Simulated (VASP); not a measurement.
The system is InSb.

```xyz
2
Lattice="0.0000 3.3188 3.3188 3.3188 0.0000 3.3188 3.3188 3.3188 0.0000" Properties=species:S:1:pos:R:3 pbc="T T T"
In    0.0000    0.0000    0.0000
Sb    1.6594    1.6594    1.6594
```

* Program: VASP 6.6.1
* Task: relaxation of cell and atoms
* Functional: LDA
* Potentials or basis: VASP PAW LDA potentials, release 64 (In_d, Sb)
* Cutoff: 600 eV
* k mesh: 6 × 6 × 6
* Occupations: fermi-dirac, width 0.02 eV
* Spin: no spin polarisation

At the start: pressure -3.1 GPa; volume 36.55 Å³/atom.

Task: Where does the relaxation end?

Result: Over 3 steps the energy falls by 30.5 meV/atom and the volume is 33.67 Å³/atom (-7.9 %); space group F-43m (No. 216, to 0.1 Å) before and after.

Step by step:
| step | energy change (eV) | largest force (eV/Å) | pressure (GPa) | volume (Å³) |
| --- | --- | --- | --- | --- |
| 1 | 0.0000 | 0.0000 | -3.14 | 73.11 |
| 2 | -0.0555 | 0.0000 | 1.18 | 65.78 |
| 3 | -0.0611 | 0.0000 | 0.00 | 67.35 |

Final structure:
```
CELL_PARAMETERS angstrom
0.00000 3.22925 3.22925
3.22925 0.00000 3.22925
3.22925 3.22925 0.00000
ATOMIC_POSITIONS crystal
In 0.00000 0.00000 0.00000
Sb 0.25000 0.25000 0.25000
```

Cost: the LDA cell relaxation behind this (2 atoms in its input) needed 24 s on one MPI rank of Intel Xeon 6975P-C (Granite Rapids). Launch command: `mpirun -np 1 vasp_std > vasp.out`. The host was shared, so the time is rough.
